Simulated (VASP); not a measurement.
Runs of VASP 6.6.1 on V. The structure is that of space group P6_3/mmc (No. 194), or close to it. The cells are those of the table. This isn't the form of V at room conditions, which is bcc.

```csv
task,cell,cutoff (eV),gap on the mesh (eV),pressure (GPa)
single point,"a = 2.190, b = 2.190, c = 3.999 Å, angles 90.0, 90.0, 120.0°, 2 atoms",500,none,(a)
single point,"a = 2.190, b = 2.190, c = 4.000 Å, angles 90.0, 90.0, 120.0°, 2 atoms",500,none,224.7
relaxation of cell and atoms,"relaxed to 220 GPa from a = 2.270, b = 2.270, c = 3.678 Å, angles 90.0, 90.0, 120.0°, 2 atoms",600,none,220.1
relaxation of cell and atoms,"relaxed to 220 GPa from a = 2.190, b = 2.190, c = 3.999 Å, angles 90.0, 90.0, 120.0°, 2 atoms",600,none,220.0
```

Alike in all rows: level PBE; potentials or basis VASP PAW PBE potentials, release 64 (V_sv); no spin polarisation; k mesh 19 × 19 × 11; smearing fermi-dirac 0.05 eV.

**Question.** Estimate the missing entries.

**Answer.** (a) 224.9.

Caveats: the cell stands under pressure (at least some runs); the cell is relaxed towards a set pressure, so the run minimises the enthalpy, not the energy (at least some runs).

A gap of «none» marks levels without a gap at the run's occupations.

Wall times with 2 atoms in the input: PBE single point (2 runs), 61 to 86 s each; PBE cell relaxation (2 runs), 6.9 to 18 min each. They ran on one MPI rank of various Intel Xeon processors. Launch command: `mpirun -np 1 vasp_std > vasp.out`. This isn't a like-for-like benchmark. The hosts were shared with other jobs, which can slow a run.
